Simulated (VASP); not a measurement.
# P (Fd-3m) in VASP: notebook

Runs on P. Level: PBE. Tasks: electric field gradients.

Program: VASP 6.6.1. These are calculated values, not measurements. Logs are shortened: lines on timing, memory, paths and dates and some standing lists are left out, and cuts for length are marked.

## 1. The cell of the first run

The structure is cubic, space group Fd-3m (No. 227). The conventional cell has a = 5.369 Å, b = 5.369 Å, c = 5.369 Å, α = 90.00°, β = 90.00°, γ = 90.00°. Within 3.1 Å of P (site symmetry -43m) lie 4 P at 2.33 Å.

This isn't the form of P at room conditions, which is orthorhombic.

## 2. Electric field gradients, PBE (19.35 Å³/atom)

The input, INCAR:

```
ALGO = Normal
EDIFF = 1E-8
ENCUT = 520
GGA = PE
ISIF = 2
ISMEAR = -1
LASPH = T
LCHARG = F
LEFG = T
LREAL = F
LWAVE = F
NBANDS = 12
NELM = 60
PREC = Accurate
SIGMA = 0.08
```

The input, KPOINTS:

```
k-points
0
Gamma
  11 11 11
```

The input, POSCAR:

```
P
1.0
    0.0000000000      2.6846906493      2.6846906493
    2.6846906493      0.0000000000      2.6846906493
    2.6846906493      2.6846906493      0.0000000000
P
2
Direct
    0.0000000000      0.0000000000      0.0000000000
    0.2500000000      0.2500000000      0.2500000000
```

Potentials or basis: VASP PAW PBE potentials, release 64 (P).

On the command line:

```sh
> cat potpaw_PBE.64/P/POTCAR > POTCAR
> mpirun -np 1 vasp_std > vasp.out
```

OUTCAR:

```text
EDIFF = 1E-8
   ENCUT = 520
   GGA = PE
   ISIF = 2
   ISMEAR = -1
   LASPH = T
   LREAL = F
   NELM = 60
   PREC = Accurate

 ion  position               nearest neighbor table
   1  0.000  0.000  0.000-   2 2.33   2 2.33   2 2.33   2 2.33
   2  0.250  0.250  0.250-   1 2.33   1 2.33   1 2.33   1 2.33

  LATTYP: Found a face centered cubic cell.
 ALAT       =     5.3693812986

  Lattice vectors:

 A1 = (   0.0000000000,   2.6846906493,   2.6846906493)
 A2 = (   2.6846906493,   0.0000000000,   2.6846906493)
 A3 = (   2.6846906493,   2.6846906493,   0.0000000000)

Analysis of symmetry for initial positions (statically):
=====================================================================
 Subroutine PRICEL returns:
 Original cell was already a primitive cell.

 Routine SETGRP: Setting up the symmetry group for a
 face centered cubic supercell.

 Subroutine GETGRP returns: Found 48 space group operations
 (whereof 24 operations were pure point group operations)
 out of a pool of 48 trial point group operations.

The static configuration has the point symmetry T_d .
 The point group associated with its full space group is O_h .

Analysis of symmetry for dynamics (positions and initial velocities):
=====================================================================
 Subroutine PRICEL returns:
 Original cell was already a primitive cell.

 Routine SETGRP: Setting up the symmetry group for a
 face centered cubic supercell.

 Subroutine GETGRP returns: Found 48 space group operations
 (whereof 24 operations were pure point group operations)
 out of a pool of 48 trial point group operations.

The dynamic configuration has the point symmetry T_d .
 The point group associated with its full space group is O_h .

 Subroutine INISYM returns: Found 48 space group operations
 (whereof 24 operations are pure point group operations),
 and found     1 'primitive' translations

----------------------------------------------------------------------------------------

                                     Primitive cell

  volume of cell :      38.7002

  direct lattice vectors                    reciprocal lattice vectors
     0.000000000  2.684690649  2.684690649    -0.186241197  0.186241197  0.186241197
     2.684690649  0.000000000  2.684690649     0.186241197 -0.186241197  0.186241197
     2.684690649  2.684690649  0.000000000     0.186241197  0.186241197 -0.186241197

  length of vectors
     3.796725927  3.796725927  3.796725927     0.322579216  0.322579216  0.322579216

  position of ions in fractional coordinates (direct lattice)
     0.000000000  0.000000000  0.000000000
     0.250000000  0.250000000  0.250000000

  ion indices of the primitive-cell ions
   primitive index   ion index
                 1           1
                 2           2

----------------------------------------------------------------------------------------

 KPOINTS: k-points

Automatic generation of k-mesh.
 Grid dimensions read from file:
 generate k-points for:   11   11   11

 Generating k-lattice:

  Cartesian coordinates                     Fractional coordinates (reciprocal lattice)
    -0.016931018  0.016931018  0.016931018     0.090909091  0.000000000  0.000000000
     0.016931018 -0.016931018  0.016931018     0.000000000  0.090909091  0.000000000
     0.016931018  0.016931018 -0.016931018     0.000000000  0.000000000  0.090909091

  Length of vectors
     0.029325383  0.029325383  0.029325383

  Shift w.r.t. Gamma in fractional coordinates (k-lattice)
     0.000000000  0.000000000  0.000000000

 Subroutine IBZKPT returns following result:
 ===========================================

 Found     56 irreducible k-points:

 Following reciprocal coordinates:
            Coordinates               Weight
  0.000000  0.000000  0.000000      1.000000
  0.090909  0.000000  0.000000      8.000000
  0.181818  0.000000  0.000000      8.000000
  0.272727  0.000000  0.000000      8.000000
  0.363636  0.000000  0.000000      8.000000
  0.454545  0.000000  0.000000      8.000000
[... 16 lines left out ...]
 -0.272727  0.181818  0.000000     24.000000
 -0.181818  0.181818  0.000000     12.000000
 [... further k-points ...]
   k-points           NKPTS =     56   k-points in BZ     NKDIM =     56   number of bands    NBANDS=     12
   number of dos      NEDOS =    301   number of ions     NIONS =      2
   total plane-waves  NPLWV =  21952
   dimension x,y,z NGX =    28 NGY =   28 NGZ =   28
   dimension x,y,z NGXF=    56 NGYF=   56 NGZF=   56
   ions per type =               2
   NGX,Y,Z   is equivalent  to a cutoff of  12.26, 12.26, 12.26 a.u.
   NGXF,Y,Z  is equivalent  to a cutoff of  24.52, 24.52, 24.52 a.u.
 SYSTEM =  unknown system
   PREC   = accura    normal or accurate (medium, high low for compatibility)
   ISTART =      0    job   : 0-new  1-cont  2-samecut
   ICHARG =      2    charge: 1-file 2-atom 10-const
   ISPIN  =      1    spin polarized calculation?
   LNONCOLLINEAR =      F non collinear calculations
   LSORBIT =      F    spin-orbit coupling
   LASPH  =      T    aspherical Exc in radial PAW
   ENCUT  =  520.0 eV  38.22 Ry    6.18 a.u.   7.06  7.06  7.06*2*pi/ulx,y,z
   NELM   =     60;   NELMIN=  2; NELMDL= -5     # of ELM steps
   EDIFF  = 0.1E-07   stopping-criterion for ELM
   LREAL  =      F    real-space projection
   EDIFFG = 0.1E-06   stopping-criterion for IOM
   NSW    =      0    number of steps for IOM
   IBRION =     -1    ionic relax: 0-MD 1-quasi-New 2-CG
   NFREE  =      0    steps in history (QN), initial steepest desc. (CG)
   ISIF   =      2    stress and relaxation
   ISYM   =      2    0-nonsym 1-usesym 2-fastsym
   POTIM  = 0.5000    time-step for ionic-motion
   TEBEG  =    0.0;   TEEND  =   0.0 temperature during run
   PSTRESS=    0.0 pullay stress
   NELECT =      10.0000    total number of electrons
   NUPDOWN=      -1.0000    fix difference up-down
   EMIN   =  10.00;   EMAX   =-10.00  energy-range for DOS
   EFERMI =   0.00;   METHOD = LEGACY
   ISMEAR =    -1;   SIGMA  =   0.08  broadening in eV -4-tet -1-fermi 0-gaus
   EFERMI_NEDOS =   21; number of points for ismear=-14 and -15
   IALGO  =     38    algorithm
   IMIX   =      4    mixing-type and parameters
     AMIX     =   0.40;   BMIX     =  1.00
     AMIX_MAG =   1.60;   BMIX_MAG =  1.00
  volume/ion in A,a.u.               =      19.35       130.58
  Fermi-wavevector in a.u.,A,eV,Ry     =   1.042727  1.970468 14.793334  1.087279
  Thomas-Fermi vector in A             =   2.177405
   LORBIT       =      0    0 simple, 1 ext, 2 COOP (PROOUT), +10 PAW based schemes
   GGA     = PE    functional components
   LHFCALC =     F    Hartree Fock is set to
   AEXX    =    0.0000 exact exchange contribution
   IVDW    =     0    specifies the selected vdW correction
   LEPSILON=     F    determine dielectric tensor
   LRPA    =     F    only Hartree local field effects (RPA)
 non-spin polarized calculation
  energy-cutoff  :      520.00
  volume of cell :       38.70
 maximum number of plane-waves:      1054
   NGX = 15   NGY = 15   NGZ = 15

 number of electron      10.0000000 magnetization

 number of electron       9.9999998 magnetization

 Free energy of the ion-electron system (eV)
  ---------------------------------------------------
  ext. energy  EPLUGINS =         0.00000000
  ---------------------------------------------------
  free energy    TOTEN  =        -9.64796432 eV

  energy without entropy =       -9.62976260  energy(sigma->0) =       -9.63886346

 E-fermi :   6.6125     XC(G=0):  -9.7994

 val. band max:        6.6096096393   @ k =   0.4545   0.3636   0.0909
 cond. band min:       6.6251932005   @ k =   0.0000   0.0000   0.0000
 fundamental gap:      0.0155835612
 Fermi energy:         6.6124755087

 k-point     1 :       0.0000    0.0000    0.0000
  band No.  band energies     occupation
      1      -8.9011      2.00000
      2       3.4029      2.00000
      3       3.4029      2.00000
      4       3.4029      2.00000
      5       3.6851      2.00000
      6       6.6252      0.92068
      7       6.6252      0.92068
      8       6.6252      0.92068
      9      12.7500      0.00000
     10      13.3534      0.00000
     11      13.3534      0.00000
     12      16.9491      0.00000

 k-point     2 :       0.0909    0.0000    0.0000
  band No.  band energies     occupation
      1      -8.8013      2.00000
      2       1.9108      2.00000
      3       3.2698      2.00000
      4       3.2698      2.00000
      5       4.7261      2.00000
      6       6.8295      0.12440
      7       6.8295      0.12440
      8       6.9536      0.02774
      9      13.0926      0.00000
     10      13.0926      0.00000
     11      13.1443      0.00000
     12      16.6270      0.00000

 k-point     3 :       0.1818    0.0000    0.0000
  band No.  band energies     occupation
      1      -8.5079      2.00000
      2       0.2507      2.00000
      3       2.9754      2.00000
      4       2.9754      2.00000
      5       4.9301      2.00000
      6       7.2793      0.00048
      7       7.2793      0.00048
      8       8.1651      0.00000
      9      12.7634      0.00000
     10      12.7634      0.00000
     11      13.9696      0.00000
     12      16.2886      0.00000
[... 286 lines left out ...]
 k-point    23 :      -0.2727    0.1818    0.0000
  band No.  band energies     occupation
      1      -7.3347      2.00000
      2      -2.4475      2.00000
      3       0.7485      2.00000
      4       2.4227      2.00000
      5       5.9881      1.99918
      6       8.3073      0.00000
      7       8.3555      0.00000
      8       9.8940      0.00000
      9      12.1564      0.00000
     10      14.4494      0.00000
     11      15.6475      0.00000
     12      17.5463      0.00000

 k-point    24 :      -0.1818    0.1818    0.0000
  band No.  band energies     occupation
      1      -7.8787      2.00000
      2      -1.3699      2.00000
      3       1.2402      2.00000
      4       2.7691      2.00000
      5       5.9630      1.99940
      6       7.7525      0.00000
      7       7.9140      0.00000
      8       9.2665      0.00000
      9      11.8706      0.00000
     10      14.2218      0.00000
     11      15.0638      0.00000
     12      17.4133      0.00000

 [... further k-points ...]

------------------------ aborting loop because EDIFF is reached ----------------------------------------

  FORCE on cell =-STRESS in cart. coord.  units (eV):
  Direction    XX          YY          ZZ          XY          YZ          ZX
  --------------------------------------------------------------------------------------
  -------------------------------------------------------------------------------------
  Total        0.6855799      0.6855799      0.6855799      0.0000000     -0.0000000      0.0000000
  in kB       28.3828433     28.3828433     28.3828433      0.0000000     -0.0000000      0.0000000
  external PRESSURE =      28.3828433 kB  Pullay stress =       0.0000000 kB

 VOLUME and BASIS-vectors are now :
 -----------------------------------------------------------------------------
  energy-cutoff  :      520.00
  volume of cell :       38.70
      direct lattice vectors                 reciprocal lattice vectors
     0.000000000  2.684690649  2.684690649    -0.186241197  0.186241197  0.186241197
     2.684690649  0.000000000  2.684690649     0.186241197 -0.186241197  0.186241197
     2.684690649  2.684690649  0.000000000     0.186241197  0.186241197 -0.186241197

 POSITION                                       TOTAL-FORCE (eV/Angst)
 -----------------------------------------------------------------------------------
      0.00000      0.00000      0.00000        -0.000000      0.000000     -0.000000
      1.34235      1.34235      1.34235         0.000000     -0.000000      0.000000
 -----------------------------------------------------------------------------------
    total drift:                                0.000000      0.000000     -0.000000

  FREE ENERGIE OF THE ION-ELECTRON SYSTEM (eV)
  ---------------------------------------------------
  free  energy   TOTEN  =        -9.6479643179 eV

  energy  without entropy=       -9.6297625960  energy(sigma->0) =       -9.63886346

 Electric field gradients (V/A^2)
---------------------------------------------------------------------
 ion       V_xx      V_yy      V_zz      V_xy      V_xz      V_yz
---------------------------------------------------------------------
   1       0.000    -0.000    -0.000     0.000     0.000     0.000
   2      -0.000    -0.000    -0.000     0.000     0.000     0.000
---------------------------------------------------------------------

 Electric field gradients after diagonalization (V/A^2)
 (convention: |V_zz| > |V_xx| > |V_yy|)
----------------------------------------------------------------------
 ion       V_xx      V_yy      V_zz     asymmetry (V_yy - V_xx)/ V_zz
----------------------------------------------------------------------
   1      -0.000    -0.000     0.000       0.000
   2      -0.000    -0.000     0.000       0.000
----------------------------------------------------------------------

           NMR quadrupolar parameters

 Cq : quadrupolar parameter    Cq=e*Q*V_zz/h
 eta: asymmetry parameters     (V_yy - V_xx)/ V_zz
 Q  : nuclear electric quadrupole moment in mb (millibarn)
----------------------------------------------------------------------
 ion       Cq(MHz)       eta       Q (mb)
----------------------------------------------------------------------
   1       0.000       0.000       1.000
   2       0.000       0.000       1.000
----------------------------------------------------------------------
```

It took 22 s on 1 thread of AMD EPYC 7R13 (Zen 3), shared host; peak memory 0.13 GiB.

What came out:

- Free energy: -9.6480 eV
- Pressure: 2.8 GPa
- Band gap on the k mesh: zero (bands 5 and 6 overlap by 1.92 eV)
- Largest electric field gradient by atom: under 0.05 V/Å² on every atom

Levels at points of the mesh, in eV from the Fermi level:
```csv
k point,band 1,band 2,band 3,band 4,band 5,band 6,band 7,band 8,band 9,band 10
"(0.00, 0.00, 0.00)",-15.51,-3.21,-3.21,-3.21,-2.93,0.01,0.01,0.01,6.14,6.74
```

(Part 1 of 2 ends here.)

The gap in the log of VASP goes by the Fermi energy; the results here count the filled bands.